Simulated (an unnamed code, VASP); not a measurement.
**GaN, level by level in two programs**

```xyz
2
Lattice="2.9806 0.0000 0.0000 -1.4903 2.5813 0.0000 0.0000 0.0000 2.6834" Properties=species:S:1:pos:R:3 pbc="T T T"
Ga    1.4903    0.8604    1.3417
N     0.0000    0.0000    0.0000
```

Single points on this cell with VASP 6.6.1 and the unnamed code. Each row is one pair of runs. Alike in all rows: spin: off; k mesh: 5 × 5 × 5; smearing: fermi-dirac, width 0.05 eV; VASP's potentials, cutoff: VASP PAW PBE potentials, release 64 (Ga_d, N), 520 eV.

| level | unnamed code's potentials, cutoff | gap on the k mesh at the Fermi level (eV), VASP | gap on the k mesh at the Fermi level (eV), the unnamed code | least direct gap on the mesh (eV), VASP | least direct gap on the mesh (eV), the unnamed code | pressure (GPa), VASP | pressure (GPa), the unnamed code |
| --- | --- | --- | --- | --- | --- | --- | --- |
| PBE-based screened hybrid | unnamed-code PAW, 420 eV | 1.06 | 1.05 | 2.47 | 2.46 | -14.5 | -15.4 |
| r2SCAN50 | unnamed-code PAW, 500 eV | 3.14 | 3.03 | 4.58 | 4.47 | -19.1 | -20.0 |
| HF | unnamed-code PAW, 420 eV | ? | 7.33 | ? | 8.89 | ? | -13.8 |

Question: Fill in what VASP gave in row 3.

Answer: gap on the k mesh at the Fermi level (eV): 7.50; least direct gap on the mesh (eV): 9.06; pressure (GPa): -12.8.

The k mesh is coarse, so the values compare programs but aren't converged. Noted on the unnamed code's runs: odd divisions of the mesh miss points on the zone boundary, where band edges often lie, so the gap on the mesh can be too wide.

Wall times: HF single point in the unnamed code, 11 s on 2 threads. Between them, the runs used 1 to 2 threads of various AMD EPYC, Arm Neoverse and Intel Xeon processors. The hosts were shared, so the times are rough. The unnamed code was a development build.
